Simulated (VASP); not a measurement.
## MgSi15C15 (a cell with a defect): single point with LDA

MgSi15C15 (a cell with a defect):

```
Si Mg C
1.0
     6.18792    0.00000    0.00000
    -3.09396    5.35890    0.00000
     0.00000    0.00000   10.12878
Si Mg C
15 1 15
Direct
  0.32712 0.15642 0.93968
  0.98861 0.99033 0.68846
  0.00458 0.00634 0.18430
  0.32781 0.66391 0.94002
  0.15123 0.82580 0.43288
  0.99249 0.48971 0.68844
  0.00606 0.50219 0.18593
  0.83140 0.16267 0.93725
  0.69351 0.31345 0.42526
  0.49968 0.99534 0.68715
  0.49135 0.99771 0.18446
  0.84042 0.66765 0.94118
  0.69687 0.89201 0.42340
  0.50137 0.49472 0.73874
  0.49804 0.49992 0.18347
  0.18556 0.33561 0.44245
  0.32583 0.15255 0.74736
  0.17270 0.33881 0.23805
  0.99668 0.99778 0.99914
  0.32804 0.66105 0.74773
  0.16146 0.83412 0.24825
  0.98301 0.50824 0.50609
  0.99567 0.49512 0.00002
  0.82921 0.15908 0.74996
  0.66638 0.33656 0.24592
  0.48403 0.99317 0.50019
  0.49796 0.99698 0.99898
  0.84085 0.66448 0.75455
  0.66441 0.83581 0.24461
  0.97237 0.96061 0.50721
  0.50054 0.49821 0.99357
```

```
Program                : VASP 6.6.1
Task                   : single point
Functional             : LDA
Potentials or basis    : VASP PAW LDA potentials, release 64 (Si, Mg, C)
Cutoff                 : 520 eV
k mesh                 : 1 × 1 × 1, shifted
Occupations            : fermi-dirac, width 0.01 eV
Spin                   : no spin polarisation
Dipole correction      : no
Charge                 : 2
Further INCAR settings : LREAL = Auto; ALGO = Normal; EDIFF = 1e-06; NBANDS = 82; NELECT = 120.0
```

The largest force is 0.588 eV/Å.

Forces in eV/Å, atoms in the order of the input:
```
Si  -0.036  0.111  0.050
Si   0.129  0.000  0.058
Si  -0.025  0.134  0.096
Si  -0.133  0.067  0.083
Si   0.192 -0.143  0.053
Si  -0.013 -0.014 -0.056
Si  -0.028  0.049 -0.058
Si  -0.158  0.080 -0.005
Si   0.573 -0.114  0.061
Si   0.082 -0.066 -0.040
Si  -0.064  0.057 -0.033
Si  -0.148 -0.046  0.053
Si  -0.129  0.008 -0.194
Si   0.180 -0.065  0.097
Si  -0.189  0.043 -0.077
Mg  -0.218 -0.029 -0.150
C   -0.163  0.215  0.034
C    0.181 -0.154  0.009
C    0.070 -0.085 -0.032
C   -0.148  0.177 -0.047
C    0.160 -0.077 -0.055
C   -0.493 -0.056 -0.055
C    0.156  0.001 -0.087
C   -0.165  0.111  0.032
C    0.118 -0.198  0.084
C    0.049  0.112 -0.081
C    0.030 -0.036  0.023
C   -0.236 -0.106  0.007
C    0.203  0.026  0.186
C    0.094  0.048 -0.025
C    0.131 -0.046  0.068
```

Levels at points of the mesh, in eV from the Fermi level:
```tsv
k point	band 57	band 58	band 59	band 60	band 61	band 62	band 63	band 64
(0.25, 0.25, 0.25)	-1.28	-1.04	-0.66	-0.27	0.48	2.09	2.80	3.39
```

Wall time 7.9 min on 1 thread of Intel Xeon 8259CL, on a shared host, peak memory 0.4 GiB.

Caveat: the k points lie up to 0.59 Å⁻¹ apart; the cell carries a net charge on a neutralising background, which shifts energy and pressure; the cell is charged against a uniform background, so pressure and absolute levels hang on convention.
